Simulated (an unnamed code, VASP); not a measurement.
## Sb: VASP beside the unnamed code

INCAR

```
PREC     = Accurate       # precision mode
ENCUT    = 520            # plane-wave cutoff, eV
EDIFF    = 1E-6           # SCF threshold, eV
ISMEAR   = -1             # smearing method
SIGMA    = 0.1            # smearing width, eV
LREAL    = F              # projectors in reciprocal space
LASPH    = T              # aspherical terms in the spheres
NELM     = 60             # most SCF steps
ALGO     = Normal         # electronic algorithm
ISIF     = 2              # what is computed and relaxed
LWAVE    = F              # write WAVECAR
LCHARG   = F              # write CHGCAR
NBANDS   = 8              # bands
```

KPOINTS

```
Automatic mesh
0
Gamma
  13 13 13
```

POSCAR

```
Sb
1.0
    0.0000000000      2.2783188172      2.2783188172
    2.2783188172      0.0000000000      2.2783188172
    2.2783188172      2.2783188172      0.0000000000
Sb
1
Direct
    0.0000000000      0.0000000000      0.0000000000
```

Input for the unnamed code:

```yaml
crystal:
  lattice:
    - [0.0, 2.2783188172, 2.2783188172]
    - [2.2783188172, 0.0, 2.2783188172]
    - [2.2783188172, 2.2783188172, 0.0]
  atoms:
    - { symbol: Sb, position: [0.0, 0.0, 0.0] }
hamiltonian:
  xc: lda
  pseudopotentials:
    kind: paw
    paw:
      Sb: "pseudopotentials/Sb.paw"
basis:
  ecutwfc: 420
  fft_grid_basis: typed
kpoints:
  mp_grid: { grid: [13, 13, 13], shift: [0, 0, 0] }
magnetization:
  spin_polarized: false
scf:
  occupations: { method: fermi_dirac, width: 0.1 }
  lower_state_search: "off"
output:
  stress: true
  write_density: true
  write_potential: true
  elf: true
  volumetric_format: npy
```

Alike in both runs: task single point; functional LDA; k mesh 13 × 13 × 13; occupations fermi-dirac, width 0.1 eV; no spin polarisation.

|  | VASP | unnamed code |
| --- | --- | --- |
| version | VASP 6.6.1 | unnamed code |
| potentials or method | VASP PAW LDA potentials, release 64 (Sb), cutoff 520 eV | plane waves (420 eV) with PAW, scalar-relativistic |
| valence electrons in the cell | 5 | 15 |

The unnamed code gave:

- pressure (GPa): 7.0

Task: What did VASP give for the same quantities?

Result: Pressure (GPa): 7.3.

LDA's correlation is that of Perdew and Zunger in VASP and of Perdew and Wang (1992) in the unnamed code. VASP's potentials hold 5 valence electrons a cell and the unnamed code's 15, so a difference there can come from the potentials and not from the codes.

Neither program's run includes spin-orbit coupling.
